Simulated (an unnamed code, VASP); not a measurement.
Co: VASP beside the unnamed code

```
Co
1.0
     0.00000    2.48790    2.48790
     2.48790    0.00000    2.48790
     2.48790    2.48790    0.00000
Co
2
Direct
  0.00000 0.00000 0.00000
  0.25000 0.25000 0.25000
```

Change from the starting cell: volume scaled by 0.9405, PAW files.

Alike in both runs: task electric field gradients; functional PBE; k mesh 12 × 12 × 12; occupations fermi-dirac, width 0.05 eV; collinear spin.

```csv
,VASP,unnamed code
version,VASP 6.6.1,unnamed code
potentials or method,"VASP PAW PBE potentials, release 64 (Co)","PAW with the unnamed code's default frozen-core files, scalar-relativistic"
plane-wave cutoff (eV),520,420
valence electrons in the cell,18,34
```

VASP gave:

| Item | Value |
| --- | --- |
| pressure (GPa) | 6.3 |
| net moment per atom (μB) | 1.69 |
| size of the moment on the site where the two differ most (μB) | 1.68 |

Question: What did the unnamed code give for the same quantities?

Answer: Pressure (GPa): 7.2; net moment per atom (μB): 1.70; size of the moment on the site where the two differ most (μB): 1.70.

Site moments also hang on the region over which each program counts them. VASP's potentials hold 18 valence electrons a cell and the unnamed code's 34, so a difference there can come from the potentials and not from the codes.

How long it took:

- unnamed code: 9.7 s of wall time on 1 thread (processor not recorded), started by `dft run input.yaml --threads 1 --pin off --max-ram 3072MiB --backend cpu --events-out ev --progress --plain --runs-dir out`.

Each run was timed once on a shared host, so it is rough. A run may also have computed things that aren't shown. The unnamed code was a development build.
